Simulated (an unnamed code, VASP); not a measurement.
# Two plane-wave programs on TaSi4W

```
Ta Si W
1.0
     4.94294    0.00000    0.00000
    -2.47147    4.28071    0.00000
     0.00000    0.00000    5.23625
Ta Si W
1 4 1
Direct
  0.66667 0.33333 0.00000
  0.16550 0.83450 0.00000
  0.16550 0.33099 0.00000
  0.66901 0.83450 0.00000
  0.00000 0.00000 0.50000
  0.66667 0.33333 0.50000
```

Alike in both runs: functional PBE; k mesh 4 × 4 × 3; occupations gaussian, width 0.2 eV; no spin polarisation.

The unnamed code relaxed the structure, and its values are those at the end. VASP's run is a single point on that final structure, the one shown.

|  | VASP | unnamed code |
| --- | --- | --- |
| version | VASP 6.6.1 | unnamed code |
| potentials or method | VASP PAW PBE potentials, release 64 (Ta_pv, Si, W_sv) | scalar-relativistic, plane waves, PAW |
| plane-wave cutoff (eV) | 500 | 420 |
| valence electrons in the cell | 41 | 43 |

|  | VASP | unnamed code | unnamed code less VASP |
| --- | --- | --- | --- |
| gap on the k mesh at the Fermi level (eV) | none | none | - |
| pressure (GPa) | 0.4 | 0.3 | -0.10 |
| rms of the force components (eV/Å) | 0.029 | 0.030 | +0.0010 |

A gap of «none» marks a metal or a gap that the smearing closes. VASP's potentials hold 41 valence electrons a cell and the unnamed code's 43, so a difference there can come from the potentials and not from the codes.

The k mesh is coarse, so the values compare programs but aren't converged. Neither program's run includes spin-orbit coupling.

Cost of the runs:

- unnamed code: 17 s of wall time on 1 thread of an Intel Xeon at 2.7 GHz, started by `dft run input.yaml --threads 1 --pin off --max-ram 2560MiB --backend cpu --events-out ev --progress --plain --runs-dir out`.

Each time is that of a single run on a host shared with other jobs, which can slow it. The unnamed code's time covers its whole relaxation, of 5 steps. The unnamed code was a development build.
